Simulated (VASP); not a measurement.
# GaSb3 (Pm-3m) in VASP: notebook

GaSb3 is run at these levels: LDA; tasks: relaxation of cell and atoms, single point.

All numbers are computed with VASP 6.6.1; they aren't measurements. Logs are shortened: lines on timing, memory, paths and dates and some standing lists are left out, and cuts for length are marked.

## (1) The cell of the first run

The structure is cubic, space group Pm-3m (No. 221). Conventional cell: a = 4.700 Å, b = 4.700 Å, c = 4.700 Å, α = 90.00°, β = 90.00°, γ = 90.00°. Within 4.4 Å of Ga (site symmetry m-3m) lie 12 Sb at 3.32 Å. Within 4.4 Å of Sb (site symmetry 4/mmm) lie 4 Ga at 3.32 Å and 8 Sb at 3.32 Å.

## (2) Relaxation of cell and atoms, LDA, target pressure 45 GPa, at which the enthalpy is minimised

The input, INCAR:

```
  PREC = Accurate
  ENCUT = 500
  EDIFF = 1E-7
  ISMEAR = 0
  SIGMA = 0.02
  LREAL = False
  LASPH = True
  NELM = 120
  ALGO = Normal
  ISIF = 3
  LWAVE = False
  LCHARG = False
  GGA = CA
  IBRION = 2
  NSW = 80
  EDIFFG = -0.01
  PSTRESS = 450.0
  GGA_COMPAT = False
  NELMIN = 4
```

The input, KPOINTS:

```
Automatic mesh
0
Gamma
  4 4 4
```

The input, POSCAR:

```
GaSb3
1.0
    4.7000000000      0.0000000000      0.0000000000
    0.0000000000      4.7000000000      0.0000000000
    0.0000000000      0.0000000000      4.7000000000
Ga Sb
1 3
Direct
    0.0000000000      0.0000000000      0.0000000000
    0.0000000000      0.5000000000      0.5000000000
    0.5000000000      0.0000000000      0.5000000000
    0.5000000000      0.5000000000      0.0000000000
```

Potentials or basis: VASP PAW LDA potentials, release 64 (Ga_d, Sb).

The run is started by

```console
cat potpaw_LDA.64/Ga_d/POTCAR potpaw_LDA.64/Sb/POTCAR > POTCAR
mpirun -np 1 vasp_std > vasp.out
```

OUTCAR:

```text
PREC = Accurate
   ENCUT = 500
   EDIFF = 1E-7
   ISMEAR = 0
   LREAL = False
   LASPH = True
   NELM = 120
   ISIF = 3
   GGA = CA
   IBRION = 2
   NSW = 80
   EDIFFG = -0.01
   PSTRESS = 450.0
   NELMIN = 4

 ion  position               nearest neighbor table
   1  0.000  0.000  0.000-   2 3.32   3 3.32   4 3.32   2 3.32   3 3.32   2 3.32   4 3.32   2 3.32
                             3 3.32   4 3.32   3 3.32   4 3.32
   2  0.000  0.500  0.500-   1 3.32   3 3.32   4 3.32   1 3.32   4 3.32   1 3.32   3 3.32   1 3.32
                             3 3.32   4 3.32   4 3.32   3 3.32
   3  0.500  0.000  0.500-   1 3.32   2 3.32   4 3.32   1 3.32   4 3.32   2 3.32   4 3.32   4 3.32
                             1 3.32   2 3.32   1 3.32   2 3.32
   4  0.500  0.500  0.000-   1 3.32   2 3.32   3 3.32   2 3.32   3 3.32   1 3.32   3 3.32   3 3.32
                             1 3.32   2 3.32   2 3.32   1 3.32

  LATTYP: Found a simple cubic cell.
 ALAT       =     4.7000000000

  Lattice vectors:

 A1 = (   4.7000000000,   0.0000000000,   0.0000000000)
 A2 = (   0.0000000000,   4.7000000000,   0.0000000000)
 A3 = (   0.0000000000,   0.0000000000,   4.7000000000)

Analysis of symmetry for initial positions (statically):
=====================================================================
 Subroutine PRICEL returns:
 Original cell was already a primitive cell.

 Routine SETGRP: Setting up the symmetry group for a
 simple cubic supercell.

 Subroutine GETGRP returns: Found 48 space group operations
 (whereof 48 operations were pure point group operations)
 out of a pool of 48 trial point group operations.

The static configuration has the point symmetry O_h .

Analysis of symmetry for dynamics (positions and initial velocities):
=====================================================================
 Subroutine PRICEL returns:
 Original cell was already a primitive cell.

 Routine SETGRP: Setting up the symmetry group for a
 simple cubic supercell.

 Subroutine GETGRP returns: Found 48 space group operations
 (whereof 48 operations were pure point group operations)
 out of a pool of 48 trial point group operations.

The dynamic configuration has the point symmetry O_h .

 Subroutine INISYM returns: Found 48 space group operations
 (whereof 48 operations are pure point group operations),
 and found     1 'primitive' translations

----------------------------------------------------------------------------------------

                                     Primitive cell

  volume of cell :     103.8230

  direct lattice vectors                    reciprocal lattice vectors
     4.700000000  0.000000000  0.000000000     0.212765957  0.000000000  0.000000000
     0.000000000  4.700000000  0.000000000     0.000000000  0.212765957  0.000000000
[... 93 lines left out ...]
     AMIX     =   0.40;   BMIX     =  1.00
     AMIX_MAG =   1.60;   BMIX_MAG =  1.00
  volume/ion in A,a.u.               =      25.96       175.16
  Fermi-wavevector in a.u.,A,eV,Ry     =   1.057701  1.998765 15.221270  1.118732
  Thomas-Fermi vector in A             =   2.192984
   LORBIT       =      0    0 simple, 1 ext, 2 COOP (PROOUT), +10 PAW based schemes
   GGA     = CA    functional components
   LHFCALC =     F    Hartree Fock is set to
   AEXX    =    0.0000 exact exchange contribution
   IVDW    =     0    specifies the selected vdW correction
   LEPSILON=     F    determine dielectric tensor
   LRPA    =     F    only Hartree local field effects (RPA)
 conjugate gradient relaxation of ions
 non-spin polarized calculation
 Gauss-broadening in eV      SIGMA  =   0.02
  energy-cutoff  :      500.00
  volume of cell :      103.82
 maximum number of plane-waves:      2666
 NGX is ok and might be reduce to    36

--------------------------------------- Ionic step        1  -------------------------------------------

 number of electron      27.9999989 magnetization

 Free energy of the ion-electron system (eV)
  ---------------------------------------------------
  ext. energy  EPLUGINS =         0.00000000
  ---------------------------------------------------
  free energy    TOTEN  =       -17.07392692 eV

  energy without entropy =      -17.07258404  energy(sigma->0) =      -17.07325548

------------------------ aborting loop because EDIFF is reached ----------------------------------------

  FORCE on cell =-STRESS in cart. coord.  units (eV):
  Direction    XX          YY          ZZ          XY          YZ          ZX
  --------------------------------------------------------------------------------------
  -------------------------------------------------------------------------------------
  Total       -2.0125849     -2.0125849     -2.0125849      0.0000000     -0.0000000     -0.0000000
  in kB      -31.0578379    -31.0578379    -31.0578379      0.0000000     -0.0000000     -0.0000000
  external PRESSURE =    -481.0578379 kB  Pullay stress =     450.0000000 kB
[... 103 lines left out ...]
  energy  without entropy=      -17.0641390552  energy(sigma->0) =      -17.06619470

  enthalpy is  TOTEN    =         9.1376041130 eV   P V=       26.2058544574

 E-fermi :   9.9382     XC(G=0): -11.1958

 val. band max:        9.9260287215   @ k =   0.2500   0.0000   0.0000
 cond. band min:       9.9406112757   @ k =   0.5000   0.2500   0.2500
 fundamental gap:      0.0145825542
 Fermi energy:         9.9381567731

 k-point     1 :       0.0000    0.0000    0.0000
  band No.  band energies     occupation
      1      -5.2805      2.00000
      2      -5.2805      2.00000
      3      -5.2677      2.00000
      4      -5.2677      2.00000
      5      -5.2677      2.00000
      6      -4.2237      2.00000
[... 187 lines left out ...]
      5      -5.2538      2.00000
      6       0.2956      2.00000
[... 10 lines left out ...]
     17      16.4801      0.00000
     18      16.4801      0.00000

[... ionic steps 4 to 7 ...]

--------------------------------------- Ionic step        8  -------------------------------------------

 number of electron      28.0000004 magnetization

------------------------ aborting loop because EDIFF is reached ----------------------------------------
[... 75 lines left out ...]
--------------------------------------- Ionic step       10  -------------------------------------------

 number of electron      28.0000002 magnetization

 Free energy of the ion-electron system (eV)
  ---------------------------------------------------
  ext. energy  EPLUGINS =         0.00000000
  ---------------------------------------------------
  free energy    TOTEN  =       -14.29754910 eV

  energy without entropy =      -14.29754909  energy(sigma->0) =      -14.29754909

 E-fermi :  13.0284     XC(G=0): -12.1649

 val. band max:       12.9570944350   @ k =   0.2500   0.2500   0.0000
 cond. band min:      13.0957594869   @ k =   0.5000   0.5000   0.0000
 fundamental gap:      0.1386650519
 Fermi energy:        13.0283529561

 k-point     1 :       0.0000    0.0000    0.0000
  band No.  band energies     occupation
      1      -3.0970      2.00000
      2      -2.3161      2.00000
      3      -2.3161      2.00000
      4      -2.2810      2.00000
      5      -2.2810      2.00000
      6      -2.2810      2.00000
[... 234 lines left out ...]
  energy  without entropy=      -14.2975490853  energy(sigma->0) =      -14.29754909

  enthalpy is  TOTEN    =         5.4833122436 eV   P V=       19.7808613415

 reached required accuracy - stopping structural energy minimisation
```

OSZICAR:

```text
N       E                     dE             d eps       ncg     rms          rms(c)
DAV:   1     0.156030976639E+03    0.15603E+03   -0.11683E+04   368   0.162E+03
DAV:   2    -0.269434776793E+01   -0.15873E+03   -0.15599E+03   394   0.332E+02
DAV:   3    -0.165396035950E+02   -0.13845E+02   -0.13224E+02   460   0.893E+01
[... 111 lines left out ...]
DAV:   3    -0.142988466993E+02    0.11237E-01   -0.11180E-02   408   0.211E+00    0.152E-01
DAV:   4    -0.142976415096E+02    0.12052E-02   -0.17079E-03   444   0.450E-01    0.488E-02
DAV:   5    -0.142975526550E+02    0.88855E-04   -0.11148E-04   408   0.113E-01    0.161E-02
DAV:   6    -0.142975490714E+02    0.35836E-05   -0.89721E-06   434   0.370E-02    0.484E-03
DAV:   7    -0.142975490979E+02   -0.26532E-07   -0.27722E-07   300   0.671E-03
  10 F= 0.54833122E+01 E0= 0.54833122E+01  d E =-.317502E-02
```

Wall time 3.9 min (1 thread of Intel Xeon (Emerald Rapids), shared host); peak memory 0.2 GiB.

What came out:

- Free energy: -14.2975 eV
- Relaxed volume: 17.61 Å³/atom
- Relaxed cell: a = 4.130 Å, b = 4.130 Å, c = 4.130 Å, α = 90.00°, β = 90.00°, γ = 90.00°
- Space group after relaxing (to 0.1 Å): Pm-3m (No. 221)
- Energy change on relaxing (the run minimises the enthalpy): +694.1 meV/atom
- Ionic steps: 10
- Pressure after relaxing: 45.0 GPa
- Band gap on the k mesh: zero (bands 14 and 15 overlap by 7.97 eV)

The path:
```tsv
step	energy change (eV)	largest force (eV/Å)	pressure (GPa)	volume (Å³)
1	0.0000	0.0000	-3.11	103.82
2	129.0284	0.0000	1974.46	25.23
3	0.0057	0.0000	3.93	93.30
4	0.3322	0.0000	10.99	86.27
5	3.9444	0.0000	59.69	66.83
6	2.5148	0.0000	41.60	71.40
7	2.7630	0.0000	44.80	70.48
8	2.9294	0.0000	46.94	69.89
9	2.4221	0.0000	40.37	71.76
10	2.7764	0.0000	44.97	70.43
```

Final structure:
```
CELL_PARAMETERS angstrom
4.12966 0.00000 0.00000
0.00000 4.12966 0.00000
0.00000 0.00000 4.12966
ATOMIC_POSITIONS crystal
Ga 0.00000 0.00000 0.00000
Sb 0.00000 0.50000 0.50000
Sb 0.50000 0.00000 0.50000
Sb 0.50000 0.50000 0.00000
```

Levels at points of the mesh, in eV from the Fermi level:
```csv
k point,band 11,band 12,band 13,band 14,band 15,band 16
"(0.00, 0.00, 0.00)",-6.71,-4.65,1.00,1.00,1.00,1.79
"(0.50, 0.00, 0.00)",-4.37,-3.46,-3.46,-2.09,-1.95,3.49
"(0.50, 0.50, 0.00)",-2.26,-1.80,-1.80,-1.46,-1.46,-0.78
"(0.50, 0.50, 0.50)",-7.77,-7.77,-6.68,6.02,6.02,6.74
```

Caveat: the cell is relaxed towards a set pressure, so the run minimises the enthalpy, not the energy; the volume moved by over 15 % at a fixed basis, so the end points are rough; spin-orbit coupling is left out, which moves the levels of the heavy elements.

## (3) Single point, LDA

This run uses another cell than the first one, of 17.50 Å³/atom.

The input, INCAR:

```
SYSTEM = GaSb3
ALGO     = Normal         ! electronic algorithm
EDIFF    = 1E-6           ! SCF threshold, eV
ENCUT    = 500            ! plane-wave cutoff, eV
GGA_COMPAT= .FALSE.      
ISIF     = 2              ! what is computed and relaxed
ISMEAR   = 0              ! smearing method
LASPH    = .TRUE.         ! aspherical terms in the spheres
LCHARG   = .TRUE.         ! write CHGCAR
LELF     = .TRUE.         ! ELF
LREAL    = .FALSE.        ! projectors in reciprocal space
LVHAR    = .TRUE.       
LWAVE    = .FALSE.        ! write WAVECAR
NBANDS   = 22             ! bands
NELM     = 120            ! most SCF steps
PREC     = Accurate       ! precision mode
SIGMA    = 0.02           ! smearing width, eV
```

The input, KPOINTS:

```
k-points
0
G
  4 4 4
  0 0 0
```

The input, POSCAR:

```
GaSb3
1.0
    4.1215994363      0.0000000000      0.0000000000
    0.0000000000      4.1215994363      0.0000000000
    0.0000000000      0.0000000000      4.1215994363
Ga Sb
1 3
Direct
    0.0000000000      0.0000000000      0.0000000000
    0.0000000000      0.5000000000      0.5000000000
    0.5000000000      0.0000000000      0.5000000000
    0.5000000000      0.5000000000      0.0000000000
```

Potentials or basis: VASP PAW LDA potentials, release 64 (Ga_d, Sb).

The run is started by

```console
cat potpaw_LDA.64/Ga_d/POTCAR potpaw_LDA.64/Sb/POTCAR > POTCAR
mpirun -np 1 vasp_std > vasp.out
```

OUTCAR:

```text
SYSTEM = GaSb3
   EDIFF = 1E-6
   ENCUT = 500
   ISIF = 2
   ISMEAR = 0
   LASPH = .TRUE.
   LREAL = .FALSE.
   NELM = 120
   PREC = Accurate

 ion  position               nearest neighbor table
   1  0.000  0.000  0.000-   2 2.91   3 2.91   4 2.91   2 2.91   3 2.91   2 2.91   4 2.91   2 2.91
                             3 2.91   4 2.91   3 2.91   4 2.91
   2  0.000  0.500  0.500-   1 2.91   3 2.91   4 2.91   1 2.91   4 2.91   1 2.91   3 2.91   1 2.91
                             3 2.91   4 2.91   4 2.91   3 2.91
   3  0.500  0.000  0.500-   1 2.91   2 2.91   4 2.91   1 2.91   4 2.91   2 2.91   4 2.91   4 2.91
                             1 2.91   2 2.91   1 2.91   2 2.91
   4  0.500  0.500  0.000-   1 2.91   2 2.91   3 2.91   2 2.91   3 2.91   1 2.91   3 2.91   3 2.91
                             1 2.91   2 2.91   2 2.91   1 2.91

  LATTYP: Found a simple cubic cell.
 ALAT       =     4.1215994363

  Lattice vectors:

 A1 = (   4.1215994363,   0.0000000000,   0.0000000000)
 A2 = (   0.0000000000,   4.1215994363,   0.0000000000)
 A3 = (   0.0000000000,   0.0000000000,   4.1215994363)

Analysis of symmetry for initial positions (statically):
=====================================================================
[... 163 lines left out ...]
 val. band max:       13.0503813820   @ k =   0.2500   0.2500   0.0000
 cond. band min:      13.1834134109   @ k =   0.5000   0.5000   0.0000
 fundamental gap:      0.1330320289
 Fermi energy:        13.1188974139

 k-point     1 :       0.0000    0.0000    0.0000
  band No.  band energies     occupation
      1      -3.0611      2.00000
      2      -2.2256      2.00000
      3      -2.2256      2.00000
      4      -2.1896      2.00000
      5      -2.1896      2.00000
      6      -2.1896      2.00000
[... 239 lines left out ...]
     21      20.8639      0.00000
     22      23.0470      0.00000

------------------------ aborting loop because EDIFF is reached ----------------------------------------

  FORCE on cell =-STRESS in cart. coord.  units (eV):
  Direction    XX          YY          ZZ          XY          YZ          ZX
  --------------------------------------------------------------------------------------
  -------------------------------------------------------------------------------------
  Total       20.3208533     20.3208533     20.3208533     -0.0000000     -0.0000000     -0.0000000
  in kB      465.0023809    465.0023809    465.0023809     -0.0000000     -0.0000000     -0.0000000
  external PRESSURE =     465.0023809 kB  Pullay stress =       0.0000000 kB

 VOLUME and BASIS-vectors are now :
 -----------------------------------------------------------------------------
  energy-cutoff  :      500.00
  volume of cell :       70.02
      direct lattice vectors                 reciprocal lattice vectors
     4.121599436  0.000000000  0.000000000     0.242624257  0.000000000  0.000000000
     0.000000000  4.121599436  0.000000000     0.000000000  0.242624257  0.000000000
     0.000000000  0.000000000  4.121599436     0.000000000  0.000000000  0.242624257

 POSITION                                       TOTAL-FORCE (eV/Angst)
 -----------------------------------------------------------------------------------
      0.00000      0.00000      0.00000         0.000000      0.000000      0.000000
      0.00000      2.06080      2.06080         0.000000      0.000000      0.000000
      2.06080      0.00000      2.06080         0.000000      0.000000      0.000000
      2.06080      2.06080      0.00000         0.000000      0.000000      0.000000
 -----------------------------------------------------------------------------------
    total drift:                               -0.000000     -0.000000      0.000000

  FREE ENERGIE OF THE ION-ELECTRON SYSTEM (eV)
  ---------------------------------------------------
  free  energy   TOTEN  =       -14.1771826119 eV

  energy  without entropy=      -14.1771825790  energy(sigma->0) =      -14.17718260
```

stdout:

```text
POSCAR found type information on POSCAR GaSb
 POSCAR found :  2 types and       4 ions
 scaLAPACK will be used
 LDA part: xc-table for (Slater(with rela. corr.)+CA(PZ))
 , standard interpolation
 POSCAR, INCAR and KPOINTS ok, starting setup
 FFT: planning ... GRIDC
 FFT: planning ... GRID_SOFT
 FFT: planning ... GRID
 WAVECAR not read
 entering main loop
```

Run time: 11 s. Hardware: 1 thread of Intel Xeon 8481C, shared host; peak memory 0.15 GiB.

Results:

```yaml
Free_energy: -14.1772 eV
Pressure: 46.5 GPa
Band_gap_on_the_k_mesh: zero (bands 14 and 15 overlap by 8.03 eV)
```

Levels at points of the mesh, in eV from the Fermi level:
```tsv
k point	band 10	band 11	band 12	band 13	band 14	band 15	band 16	band 17
(0.00, 0.00, 0.00)	-6.74	-6.74	-4.65	1.01	1.01	1.01	1.80	1.80
(0.50, 0.00, 0.00)	-4.62	-4.35	-3.47	-3.47	-2.10	-1.96	3.52	3.52
(0.50, 0.50, 0.00)	-2.49	-2.26	-1.80	-1.80	-1.45	-1.45	-0.77	0.06
(0.50, 0.50, 0.50)	-7.80	-7.80	-7.80	-6.69	6.07	6.07	6.80	6.80
```

Caveat: the k points lie up to 0.38 Å⁻¹ apart, too coarse for converged energies and pressures of a metal; spin-orbit coupling is left out, which moves the levels of the heavy elements.

## (4) Single point, LDA

This run uses another cell than the first one, of 24.56 Å³/atom.

The input, INCAR:

```
PREC = Accurate
ENCUT = 500
EDIFF = 1E-6
ISMEAR = 0
SIGMA = 0.02
LREAL = F
LASPH = T
NELM = 120
ALGO = Normal
ISIF = 2
LWAVE = F
LCHARG = T
GGA = CA
LELF = T
LVHAR = T
NBANDS = 22
GGA_COMPAT = F
```

The input, KPOINTS:

```
Automatic mesh
0
Gamma
  4 4 4
```

The input, POSCAR:

```
GaSb3
1.0
    4.6142855682      0.0000000000      0.0000000000
    0.0000000000      4.6142855682      0.0000000000
    0.0000000000      0.0000000000      4.6142855682
Ga Sb
1 3
Direct
    0.0000000000      0.0000000000      0.0000000000
    0.0000000000      0.5000000000      0.5000000000
    0.5000000000      0.0000000000      0.5000000000
    0.5000000000      0.5000000000      0.0000000000
```

The run is started by

```console
cat potpaw_LDA.64/Ga_d/POTCAR potpaw_LDA.64/Sb/POTCAR > POTCAR
mpirun -np 1 vasp_std > vasp.out
```

It took 17 s on 1 thread of Intel Xeon 8481C, shared host; peak memory 0.18 GiB.

Results (log left out):

```yaml
Free_energy: -17.1283 eV
Pressure: 0.1 GPa
Band_gap_on_the_k_mesh: zero (bands 14 and 15 overlap by 5.26 eV)
```

Levels at points of the mesh, in eV from the Fermi level:
| k point | band 10 | band 11 | band 12 | band 13 | band 14 | band 15 | band 16 | band 17 | band 18 | band 19 |
| --- | --- | --- | --- | --- | --- | --- | --- | --- | --- | --- |
| (0.00, 0.00, 0.00) | -4.64 | -4.64 | -4.37 | 0.82 | 0.82 | 0.82 | 1.75 | 1.75 | 1.75 | 4.77 |
| (0.50, 0.00, 0.00) | -3.17 | -3.17 | -2.20 | -2.20 | -1.15 | -0.95 | 2.07 | 2.60 | 2.60 | 2.70 |
| (0.50, 0.50, 0.00) | -2.45 | -1.45 | -1.45 | -1.44 | -1.12 | -1.12 | -1.05 | 0.78 | 3.86 | 4.22 |
| (0.50, 0.50, 0.50) | -5.63 | -5.34 | -5.34 | -5.34 | 4.14 | 4.14 | 4.49 | 4.49 | 4.49 | 6.07 |

Caveat: spin-orbit coupling is left out, which moves the levels of the heavy elements.

(Part 1 of 2 ends here.)

The gap in the log of VASP goes by the Fermi energy; the results here count the filled bands.